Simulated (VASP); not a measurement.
Runs of VASP 6.6.1 on Si2Mo. The structure is that of space group I4/mmm (No. 139), or close to it. The cells are those of the table. 

```tsv
cell	further INCAR settings	gap on the mesh (eV)	pressure (GPa)	largest force (eV/Å)
a = 4.405 Å, angles 139.4, 139.4, 58.8°, 3 atoms	ALGO = Fast; EDIFF = 1e-07; NBANDS = 18	none	34.8	0.36
a = 4.319 Å, angles 138.6, 138.6, 60.0°, 3 atoms	ALGO = Fast; EDIFF = 1e-07; NBANDS = 18	none	45.0	0.42
a = 4.491 Å, angles 140.2, 140.2, 57.5°, 3 atoms	ALGO = Fast; EDIFF = 1e-07; NBANDS = 18	none	26.2	0.27
a = 4.348 Å, angles 137.7, 137.7, 61.3°, 3 atoms	ALGO = Fast; EDIFF = 1e-06; NBANDS = 18	none	(a)	0.25
```

Alike in all rows: task single point; level PBE; potentials or basis VASP PAW PBE potentials, release 64 (Si, Mo_sv); no spin polarisation; k mesh 20 × 20 × 20; cutoff (eV) 520; smearing gaussian 0.15 eV.

Q: Fill in the values left out.

A: (a) 27.6.

Caveats: the stress differs along the axes, from 29 to 38 GPa (at least some runs); the stress differs along the axes, from 43 to 49 GPa (at least some runs); the stress differs along the axes, from 13 to 33 GPa (at least some runs); the stress differs along the axes, from 22 to 39 GPa (at least some runs).

A k mesh can miss the band edges, and the runs leave out spin-orbit coupling on Mo.

A gap of «none» marks levels without a gap at the run's occupations.

Run times: 4 timed runs behind this (PBE single point; inputs of 3 atoms) needed 8 to 24 min of wall time each, on one MPI rank of virtual AMD Turin. Launch command: `mpirun -np 1 vasp_std > vasp.out`. The hosts were shared with other jobs.
